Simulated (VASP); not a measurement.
Here is a VASP 6.6.1 calculation.

File POSCAR:

```
AlN
1.0
    3.1130000000      0.0000000000      0.0000000000
   -1.5565000000      2.6959370800      0.0000000000
    0.0000000000      0.0000000000      4.9810000000
Al N
2 2
Direct
    0.3333333333      0.6666666667      0.0000000000
    0.6666666667      0.3333333333      0.5000000000
    0.3333333333      0.6666666667      0.3800000000
    0.6666666667      0.3333333333      0.8800000000
```

File INCAR.step1:

```
SYSTEM = AlN
  PREC = Accurate
  ENCUT = 660
  ISMEAR = 0
  SIGMA = 0.01
  LREAL = .FALSE.
  LASPH = .TRUE.
  NELM = 120
  GGA = PE
  ALGO = Normal
  EDIFF = 1E-5
  LWAVE = .TRUE.
  LCHARG = .FALSE.
  GGA_COMPAT = .FALSE.
  IBRION = 2
  ISIF = 3
  EDIFFG = -0.005
  NELMIN = 4
  NSW = 100
```

INCAR.step2

```
SYSTEM = AlN
  PREC = Accurate
  ENCUT = 660
  EDIFF = 1E-7
  ISMEAR = 0
  SIGMA = 0.01
  LREAL = .FALSE.
  LASPH = .TRUE.
  NELM = 120
  ALGO = Normal
  ISIF = 3
  LWAVE = .FALSE.
  LCHARG = .FALSE.
  METAGGA = R2SCAN
  LMIXTAU = .TRUE.
  IBRION = 2
  NSW = 60
  EDIFFG = -0.02
  ISTART = 1
  GGA_COMPAT = .FALSE.
  NELMIN = 4
```

KPOINTS

```
Automatic mesh
0
G
  6 6 3
  0 0 0
```

Potentials or basis: VASP PAW PBE potentials, release 64 (Al, N).

The run is started by

```console
$ cat potpaw_PBE.64/Al/POTCAR potpaw_PBE.64/N/POTCAR > POTCAR
$ cp INCAR.step1 INCAR
$ mpirun -np 1 vasp_std > vasp.out
$ cp INCAR.step2 INCAR
$ mpirun -np 1 vasp_std > vasp.out
```

Task: Estimate the relaxed cell.

Result: a = 3.104 Å, b = 3.104 Å, c = 4.980 Å, α = 90.00°, β = 90.00°, γ = 120.00°.

Task: What does it give for the space group after relaxing (to 0.1 Å)?

Result: P6_3mc (No. 186).

Task: Estimate the band gap on the k mesh.

Result: 4.94 eV.

Task: Predict the relaxed volume.

Result: 10.39 Å³/atom.

Forces on the atoms (eV/Å):
```
Al   0.000  0.000 -0.014
Al   0.000  0.000 -0.014
N    0.000  0.000  0.014
N    0.000  0.000  0.014
```

Caveat: the k points lie up to 0.42 Å⁻¹ apart in the final cell; the PAW data sets were made with another functional, which shifts forces and pressure a little. r2SCAN opens gaps a little over a GGA but as a rule still falls short of measured ones.

The r2SCAN cell relaxation behind this (4 atoms in its input) needed 2.7 min (wall time) on one MPI rank of Intel Xeon 8481C. The host was shared with other jobs, which can slow a run.
